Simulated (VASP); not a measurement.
# BaS (Fm-3m) in VASP: a series of runs, part 2 of 2

VASP 6.6.1.

### Step 3. Single point, PBE (34.79 Å³/atom)

This run uses another cell than the first one, of 34.79 Å³/atom.

Input file INCAR:

```
SYSTEM = BaS
PREC = Accurate
ENCUT = 500
EDIFF = 1E-6
ISMEAR = 0
SIGMA = 0.01
LREAL = .FALSE.
LASPH = .TRUE.
NELM = 120
ALGO = Normal
ISIF = 2
LWAVE = .FALSE.
LCHARG = .FALSE.
GGA = PE
NBANDS = 15
GGA_COMPAT = .FALSE.
```

Input file KPOINTS:

```
Automatic mesh
0
G
  4 4 4
  0 0 0
```

Input file POSCAR:

```
BaS
1.0
    0.0000000000      3.2646167222      3.2646167222
    3.2646167222      0.0000000000      3.2646167222
    3.2646167222      3.2646167222      0.0000000000
Ba S
1 1
Direct
    0.0000000000      0.0000000000      0.0000000000
    0.5000000000      0.5000000000      0.5000000000
```

Potentials or basis: VASP PAW PBE potentials, release 64 (Ba_sv, S).

The run is started by

```
$ cat potpaw_PBE.64/Ba_sv/POTCAR potpaw_PBE.64/S/POTCAR > POTCAR
$ mpirun -np 1 vasp_std > vasp.out
```

OUTCAR:

```text
SYSTEM = BaS
   PREC = Accurate
   ENCUT = 500
   EDIFF = 1E-6
   ISMEAR = 0
   LREAL = .FALSE.
   LASPH = .TRUE.
   NELM = 120
   ISIF = 2
   GGA = PE

 ion  position               nearest neighbor table
   1  0.000  0.000  0.000-   2 3.26   2 3.26   2 3.26   2 3.26   2 3.26   2 3.26
   2  0.500  0.500  0.500-   1 3.26   1 3.26   1 3.26   1 3.26   1 3.26   1 3.26

  LATTYP: Found a face centered cubic cell.
 ALAT       =     6.5292334444

  Lattice vectors:

 A1 = (   0.0000000000,   3.2646167222,   3.2646167222)
 A2 = (   3.2646167222,   0.0000000000,   3.2646167222)
 A3 = (   3.2646167222,   3.2646167222,   0.0000000000)

Analysis of symmetry for initial positions (statically):
=====================================================================
 Subroutine PRICEL returns:
 Original cell was already a primitive cell.

 Routine SETGRP: Setting up the symmetry group for a
 face centered cubic supercell.

 Subroutine GETGRP returns: Found 48 space group operations
 (whereof 48 operations were pure point group operations)
 out of a pool of 48 trial point group operations.

The static configuration has the point symmetry O_h .

Analysis of symmetry for dynamics (positions and initial velocities):
=====================================================================
 Subroutine PRICEL returns:
 Original cell was already a primitive cell.

 Routine SETGRP: Setting up the symmetry group for a
 face centered cubic supercell.

 Subroutine GETGRP returns: Found 48 space group operations
 (whereof 48 operations were pure point group operations)
 out of a pool of 48 trial point group operations.

The dynamic configuration has the point symmetry O_h .

 Subroutine INISYM returns: Found 48 space group operations
 (whereof 48 operations are pure point group operations),
 and found     1 'primitive' translations

----------------------------------------------------------------------------------------

                                     Primitive cell

  volume of cell :      69.5868

  direct lattice vectors                    reciprocal lattice vectors
[... 101 lines left out ...]
 non-spin polarized calculation
 Gauss-broadening in eV      SIGMA  =   0.01
  energy-cutoff  :      500.00
  volume of cell :       69.59
 maximum number of plane-waves:      1807
 NGX is ok and might be reduce to    36

 number of electron      15.9999999 magnetization

 Free energy of the ion-electron system (eV)
  ---------------------------------------------------
  ext. energy  EPLUGINS =         0.00000000
  ---------------------------------------------------
  free energy    TOTEN  =       -10.18066348 eV

  energy without entropy =      -10.18066348  energy(sigma->0) =      -10.18066348

 E-fermi :   1.1980     XC(G=0):  -8.3541

 val. band max:        1.1316714823   @ k =   0.0000   0.0000   0.0000
 cond. band min:       3.3334203586   @ k =   0.5000   0.5000   0.0000
 fundamental gap:      2.2017488763
 Fermi energy:         1.1979562880

 k-point     1 :       0.0000    0.0000    0.0000
  band No.  band energies     occupation
      1     -25.1670      2.00000
      2     -10.2272      2.00000
      3     -10.2272      2.00000
      4     -10.2272      2.00000
      5      -9.1297      2.00000
      6       1.1317      2.00000
      7       1.1317      2.00000
      8       1.1317      2.00000
      9       4.4164      0.00000
     10       4.9766      0.00000
     11       4.9766      0.00000
     12       4.9766      0.00000
     13       5.8351      0.00000
     14       5.8351      0.00000
[... 113 lines left out ...]
      2     -10.6009      2.00000
      3     -10.4919      2.00000
      4     -10.4919      2.00000
      5      -8.6546      2.00000
      6       0.1118      2.00000
      7       0.6124      2.00000
      8       0.6124      2.00000
      9       5.3466      0.00000
     10       5.3466      0.00000
     11       7.0887      0.00000
     12       7.7161      0.00000
     13       8.2845      0.00000
     14      10.0715      0.00000
     15      11.2704      0.00000

------------------------ aborting loop because EDIFF is reached ----------------------------------------

  FORCE on cell =-STRESS in cart. coord.  units (eV):
  Direction    XX          YY          ZZ          XY          YZ          ZX
  --------------------------------------------------------------------------------------
  -------------------------------------------------------------------------------------
  Total       -0.5511683     -0.5511683     -0.5511683      0.0000000      0.0000000      0.0000000
  in kB      -12.6901927    -12.6901927    -12.6901927      0.0000000      0.0000000      0.0000000
  external PRESSURE =     -12.6901927 kB  Pullay stress =       0.0000000 kB

 VOLUME and BASIS-vectors are now :
 -----------------------------------------------------------------------------
  energy-cutoff  :      500.00
  volume of cell :       69.59
      direct lattice vectors                 reciprocal lattice vectors
     0.000000000  3.264616722  3.264616722    -0.153157336  0.153157336  0.153157336
     3.264616722  0.000000000  3.264616722     0.153157336 -0.153157336  0.153157336
     3.264616722  3.264616722  0.000000000     0.153157336  0.153157336 -0.153157336

 POSITION                                       TOTAL-FORCE (eV/Angst)
 -----------------------------------------------------------------------------------
      0.00000      0.00000      0.00000         0.000000      0.000000     -0.000000
      3.26462      3.26462      3.26462        -0.000000     -0.000000      0.000000
 -----------------------------------------------------------------------------------
    total drift:                                0.000000      0.000000      0.000000

  FREE ENERGIE OF THE ION-ELECTRON SYSTEM (eV)
  ---------------------------------------------------
  free  energy   TOTEN  =       -10.1806634770 eV

  energy  without entropy=      -10.1806634770  energy(sigma->0) =      -10.18066348
```

OSZICAR:

```text
N       E                     dE             d eps       ncg     rms          rms(c)
DAV:   1     0.861581431500E+02    0.86158E+02   -0.69109E+03   240   0.908E+02
DAV:   2    -0.553551900764E+01   -0.91694E+02   -0.83350E+02   332   0.165E+02
DAV:   3    -0.106156481803E+02   -0.50801E+01   -0.50479E+01   297   0.422E+01
DAV:   4    -0.106887176916E+02   -0.73070E-01   -0.73044E-01   312   0.502E+00
DAV:   5    -0.106911116604E+02   -0.23940E-02   -0.23939E-02   311   0.749E-01    0.446E+00
DAV:   6    -0.101595070209E+02    0.53160E+00   -0.73997E-01   275   0.503E+00    0.299E+00
DAV:   7    -0.101638141187E+02   -0.43071E-02   -0.19837E-01   304   0.240E+00    0.208E+00
DAV:   8    -0.101772785156E+02   -0.13464E-01   -0.21743E-02   268   0.101E+00    0.264E-01
DAV:   9    -0.101796012456E+02   -0.23227E-02   -0.37953E-03   310   0.472E-01    0.196E-01
DAV:  10    -0.101804895354E+02   -0.88829E-03   -0.87892E-04   296   0.184E-01    0.594E-02
DAV:  11    -0.101806594095E+02   -0.16987E-03   -0.21728E-04   303   0.877E-02    0.152E-02
DAV:  12    -0.101806641078E+02   -0.46983E-05   -0.10712E-05   289   0.218E-02    0.469E-03
DAV:  13    -0.101806634770E+02    0.63078E-06   -0.19979E-06   310   0.870E-03
   1 F= -.10180663E+02 E0= -.10180663E+02  d E =-.219190E-22
```

stdout:

```text
POSCAR found type information on POSCAR BaS
 POSCAR found :  2 types and       2 ions
 scaLAPACK will be used
 LDA part: xc-table for (Slater+PW92), standard interpolation
 POSCAR, INCAR and KPOINTS ok, starting setup
 FFT: planning ... GRIDC
 FFT: planning ... GRID_SOFT
 FFT: planning ... GRID
 WAVECAR not read
 entering main loop
```

Run time: 7.8 s. Hardware: 1 thread of Intel Xeon Platinum 8488C (Sapphire Rapids), shared host; peak memory 0.19 GiB.

What came out:

* Free energy: -10.1807 eV
* Pressure: -1.3 GPa
* Band gap on the k mesh: 2.20 eV (least direct gap 2.37 eV)

Levels at points of the mesh, in eV from the valence-band top:
```tsv
k point	band 6	band 7	band 8	band 9	band 10	band 11
(0.00, 0.00, 0.00)	0.00	0.00	0.00	3.28	3.84	3.84
(0.50, 0.00, 0.00)	-1.80	-0.97	-0.97	5.31	5.48	6.05
(0.50, 0.50, 0.00)	-0.59	-0.17	-0.17	2.20	5.63	5.75
```

Caveat: spin-orbit coupling is left out, which moves the levels of the heavy elements. A k mesh can miss the band edges.

### Step 4. Single point, PBE (36.45 Å³/atom)

This run uses another cell than the first one, of 36.45 Å³/atom.

Input file INCAR:

```
SYSTEM = BaS
ALGO     = Normal         ! electronic algorithm
EDIFF    = 1E-6           ! SCF threshold, eV
ENCUT    = 500            ! plane-wave cutoff, eV
GGA      = PE             ! functional
GGA_COMPAT= .False.      
ISIF     = 2              ! what is computed and relaxed
ISMEAR   = 0              ! smearing method
LASPH    = .True.         ! aspherical terms in the spheres
LCHARG   = .False.        ! write CHGCAR
LREAL    = .False.        ! projectors in reciprocal space
LWAVE    = .False.        ! write WAVECAR
NBANDS   = 15             ! bands
NELM     = 120            ! most SCF steps
PREC     = Accurate       ! precision mode
SIGMA    = 0.01           ! smearing width, eV
```

Input file KPOINTS:

```
k-points
0
Gamma
  4 4 4
  0 0 0
```

Input file POSCAR:

```
BaS
1.0
    0.0000000000      3.3156345989      3.3156345989
    3.3156345989      0.0000000000      3.3156345989
    3.3156345989      3.3156345989      0.0000000000
Ba S
1 1
Direct
    0.0000000000      0.0000000000      0.0000000000
    0.5000000000      0.5000000000      0.5000000000
```

Potentials or basis: VASP PAW PBE potentials, release 64 (Ba_sv, S).

The run is started by

```
$ cat potpaw_PBE.64/Ba_sv/POTCAR potpaw_PBE.64/S/POTCAR > POTCAR
$ mpirun -np 1 vasp_std > vasp.out
```

OUTCAR:

```text
SYSTEM = BaS
   EDIFF = 1E-6
   ENCUT = 500
   GGA = PE
   ISIF = 2
   ISMEAR = 0
   LASPH = .True.
   LREAL = .False.
   NELM = 120
   PREC = Accurate

 ion  position               nearest neighbor table
   1  0.000  0.000  0.000-   2 3.32   2 3.32   2 3.32   2 3.32   2 3.32   2 3.32
   2  0.500  0.500  0.500-   1 3.32   1 3.32   1 3.32   1 3.32   1 3.32   1 3.32

  LATTYP: Found a face centered cubic cell.
 ALAT       =     6.6312691978

  Lattice vectors:

[... 314 lines left out ...]

  FORCE on cell =-STRESS in cart. coord.  units (eV):
  Direction    XX          YY          ZZ          XY          YZ          ZX
  --------------------------------------------------------------------------------------
  -------------------------------------------------------------------------------------
  Total       -1.2528525     -1.2528525     -1.2528525     -0.0000000      0.0000000     -0.0000000
  in kB      -27.5347117    -27.5347117    -27.5347117     -0.0000000      0.0000000     -0.0000000
  external PRESSURE =     -27.5347117 kB  Pullay stress =       0.0000000 kB

 VOLUME and BASIS-vectors are now :
 -----------------------------------------------------------------------------
  energy-cutoff  :      500.00
  volume of cell :       72.90
      direct lattice vectors                 reciprocal lattice vectors
     0.000000000  3.315634599  3.315634599    -0.150800694  0.150800694  0.150800694
     3.315634599  0.000000000  3.315634599     0.150800694 -0.150800694  0.150800694
     3.315634599  3.315634599  0.000000000     0.150800694  0.150800694 -0.150800694

 POSITION                                       TOTAL-FORCE (eV/Angst)
 -----------------------------------------------------------------------------------
      0.00000      0.00000      0.00000         0.000000      0.000000      0.000000
      3.31563      3.31563      3.31563        -0.000000     -0.000000     -0.000000
 -----------------------------------------------------------------------------------
    total drift:                                0.000000      0.000000      0.000000

  FREE ENERGIE OF THE ION-ELECTRON SYSTEM (eV)
  ---------------------------------------------------
  free  energy   TOTEN  =       -10.1387952381 eV

  energy  without entropy=      -10.1387952381  energy(sigma->0) =      -10.13879524
```

stdout:

```text
POSCAR found type information on POSCAR BaS
 POSCAR found :  2 types and       2 ions
 scaLAPACK will be used
 LDA part: xc-table for (Slater+PW92), standard interpolation
 POSCAR, INCAR and KPOINTS ok, starting setup
 FFT: planning ... GRIDC
 FFT: planning ... GRID_SOFT
 FFT: planning ... GRID
 WAVECAR not read
 entering main loop
```

Run time: 8.2 s. Hardware: 1 thread of Intel Xeon Platinum 8488C (Sapphire Rapids), shared host; peak memory 0.2 GiB.

What came out:

```
Free energy            : -10.1388 eV
Pressure               : -2.8 GPa
Band gap on the k mesh : 2.26 eV (least direct gap 2.44 eV)
```

Levels at points of the mesh, in eV from the valence-band top:
| k point | band 5 | band 6 | band 7 | band 8 | band 9 | band 10 | band 11 | band 12 |
| --- | --- | --- | --- | --- | --- | --- | --- | --- |
| (0.00, 0.00, 0.00) | -10.20 | 0.00 | 0.00 | 0.00 | 3.08 | 3.82 | 3.82 | 3.82 |
| (0.50, 0.00, 0.00) | -9.40 | -1.71 | -0.89 | -0.89 | 5.15 | 5.34 | 5.87 | 5.87 |
| (0.50, 0.50, 0.00) | -10.10 | -0.62 | -0.18 | -0.18 | 2.26 | 5.37 | 5.62 | 6.89 |

Caveat: spin-orbit coupling is left out, which moves the levels of the heavy elements. A k mesh can miss the band edges.

### Step 5. Summary

| cell | gap on the mesh (eV) | pressure (GPa) |
| --- | --- | --- |
| a = 4.542 Å, angles 60.0°, 2 atoms | 2.13 | 0.7 |
| a = 4.617 Å, angles 60.0°, 2 atoms | 2.20 | -1.3 |
| a = 4.689 Å, angles 60.0°, 2 atoms | 2.26 | -2.8 |

Alike in all rows: task single point; level PBE; potentials or basis VASP PAW PBE potentials, release 64 (Ba_sv, S); no spin polarisation; k mesh 4 × 4 × 4; cutoff (eV) 500; smearing gaussian 0.01 eV.

Caveats: some runs use coarse meshes; spin-orbit coupling is left out, which moves the levels of the heavy elements.

Absolute energies hang on the potentials; compare differences alone.
